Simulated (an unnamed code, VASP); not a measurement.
**WS2: VASP beside the unnamed code**

The input INCAR:

```
SYSTEM = WS2
PREC = Accurate
ENCUT = 600
EDIFF = 1E-6
ISMEAR = 0
SIGMA = 0.02
LREAL = .FALSE.
LASPH = .TRUE.
NELM = 100
ALGO = Normal
ISIF = 3
LWAVE = .FALSE.
LCHARG = .FALSE.
GGA = PE
IVDW = 12
IBRION = 2
NSW = 100
EDIFFG = -0.002
```

The input KPOINTS:

```
regular mesh
0
G
  12 12 4
  0 0 0
```

POSCAR

```
WS2
1.0
    3.1542555394      0.0000000029      0.0000000000
   -1.5771277722      2.7316654257      0.0000000000
    0.0000000000      0.0000000000     12.1417537859
W S
2 4
Direct
    0.3333333333      0.6666666667      0.2500000000
    0.6666666667      0.3333333333      0.7500000000
    0.3333333333      0.6666666667      0.6203060502
    0.6666666667      0.3333333333      0.1203060502
    0.3333333333      0.6666666667      0.8796939498
    0.6666666667      0.3333333333      0.3796939498
```

Input for the unnamed code:

```yaml
crystal:
  lattice:
    - [3.1542555394, 2.9e-09, 0.0]
    - [-1.5771277722, 2.7316654257, 0.0]
    - [0.0, 0.0, 12.1417537859]
  atoms:
    - { symbol: W, position: [0.3333333333, 0.6666666667, 0.25] }
    - { symbol: W, position: [0.6666666667, 0.3333333333, 0.75] }
    - { symbol: S, position: [0.3333333333, 0.6666666667, 0.6203060502] }
    - { symbol: S, position: [0.6666666667, 0.3333333333, 0.1203060502] }
    - { symbol: S, position: [0.3333333333, 0.6666666667, 0.8796939498] }
    - { symbol: S, position: [0.6666666667, 0.3333333333, 0.3796939498] }
basis:
  ecutwfc: 420
kpoints:
  mp_grid: { grid: [12, 12, 4] }
hamiltonian:
  xc: pbe
  dispersion: d3bj
  pseudopotentials: { kind: paw, paw: { folder: soft_1 } }
scf:
  occupations: { method: gaussian, width: 0.02 }
output:
  forces: true
  stress: true
  eigenvalues: true
relax:
  adjacent_minimum: "off"
  f_tol: 0.002
  max_steps: 80
  cell: { stress_tol: 0.02 }
```

Alike in both runs: task relaxation of cell and atoms; functional PBE; dispersion D3(BJ); k mesh 12 × 12 × 4; occupations gaussian, width 0.02 eV; no spin polarisation.

|  | VASP | unnamed code |
| --- | --- | --- |
| version | VASP 6.6.1 | unnamed code |
| potentials or method | VASP PAW PBE potentials, release 64 (W_sv, S) | scalar-relativistic, plane waves, PAW |
| plane-wave cutoff (eV) | 600 | 420 |
| valence electrons in the cell | 52 | 52 |

```tsv
	VASP	unnamed code	unnamed code less VASP
gap on the k mesh at the Fermi level, each at its own relaxed structure (eV)	0.91	0.89	-0.016
relaxed volume (Å³/atom)	17.44	17.44	+0.001
relaxed length of the cell vector where the two differ most in proportion (Å)	12.142	12.142	+0.0002
```

Spin-orbit coupling is off throughout.

Cost of the runs:

|  | VASP | unnamed code |
| --- | --- | --- |
| wall time | not given | 3.5 s |
| run on | 1 core | 4 threads |
| processor | AMD EPYC 9R45 (Zen 5) | Intel Xeon 6975P-C (Granite Rapids) |
| launch command | `mpirun -np 1 vasp_std > vasp.out` | `dft run input.yaml --threads 4 --pin off --max-ram 10240MiB --backend cpu --events-out ev --progress --plain --runs-dir out` |

Each time is that of a single run on a host shared with other jobs, which can slow it. The unnamed code's time covers its whole relaxation, of 2 steps. The unnamed code was a development build. These times show the scale of the cost.
